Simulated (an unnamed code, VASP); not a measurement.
## ZnS in VASP and in the unnamed code

```xyz
6
Lattice="9.6067 0.0000 0.0000 8.8527 3.7307 0.0000 8.8527 1.7892 3.2737" Properties=species:S:1:pos:R:3 pbc="T T T"
Zn   27.3112    5.5197    3.2736
Zn    6.0706    1.2269    0.7276
Zn   12.1432    2.4542    1.4555
S     2.2743    0.4596    0.2726
S    14.4164    2.9136    1.7280
S     8.3400    1.6855    0.9997
```

Alike in both runs: task single point; functional PBEsol; k mesh 6 × 6 × 6; no spin polarisation; Hubbard terms Zn d U = 6.0 eV.

|  | VASP | unnamed code |
| --- | --- | --- |
| version | VASP 6.6.1 | unnamed code |
| potentials or method | VASP PAW PBE potentials, release 64 (Zn, S), cutoff 520 eV | plane waves, PAW |
| occupations | methfessel-paxton of order 1, width 0.1 eV | cold |
| valence electrons in the cell | 54 | 54 |

The unnamed code gave:

| Property | Result |
| --- | --- |
| gap on the k mesh at the Fermi level (eV) | 2.25 |

Task: What did VASP give for the same quantities?

Result: gap on the k mesh at the Fermi level (eV): 2.44.

VASP's potentials were made for PBE, not for PBEsol. The programs project onto different local orbitals, so the same U acts differently, and such runs can settle in different states.
